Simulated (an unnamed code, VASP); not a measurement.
## Two plane-wave programs on Si4Ge

```
CELL_PARAMETERS angstrom
5.55591 0.00000 0.00000
-2.77796 4.81156 0.00000
0.00000 0.00000 3.55138
ATOMIC_POSITIONS crystal
Si 0.00000 0.00000 0.50000
Si 0.48202 0.51798 0.50000
Si 0.48202 0.96404 0.50000
Si 0.03596 0.51798 0.50000
Ge 0.66667 0.33333 0.00000
```

Alike in both runs: functional PBE; k mesh 4 × 4 × 4; occupations gaussian, width 0.2 eV; no spin polarisation.

The unnamed code relaxed the structure, and its values are those at the end. VASP's run is a single point on that final structure, the one shown.

```csv
,VASP,unnamed code
version,VASP 6.6.1,unnamed code
potentials or method,"VASP PAW PBE potentials, release 64 (Si, Ge_d)","scalar-relativistic, plane waves, PAW"
plane-wave cutoff (eV),500,420
valence electrons in the cell,30,30
```

The unnamed code gave:

```
gap on the k mesh at the Fermi level (eV) : none
pressure (GPa)                            : 0.1
rms of the force components (eV/Å)        : 0.008
```

Question: Estimate VASP's values.

Answer: gap on the k mesh at the Fermi level (eV): none; pressure (GPa): 0.1; rms of the force components (eV/Å): 0.011.

A gap of «none» marks a metal or a gap that the smearing closes.

The k mesh is coarse, so the values compare programs but aren't converged.

Time and hardware:

|  | unnamed code | VASP |
| --- | --- | --- |
| wall time | 7.8 s | not given |
| run on | 1 thread | 1 core |
| processor | AMD EPYC 9R45 (Zen 5) | Intel Xeon 8259CL |
| launch command | `dft run input.yaml --threads 1 --pin off --max-ram 2560MiB --backend cpu --events-out ev --progress --plain --runs-dir out` | `mpirun -np 1 vasp_std > vasp.out` |

Each run was timed once on a host shared with other jobs, which can slow it. The unnamed code's time covers its whole relaxation, of 9 steps. The unnamed code was a development build.
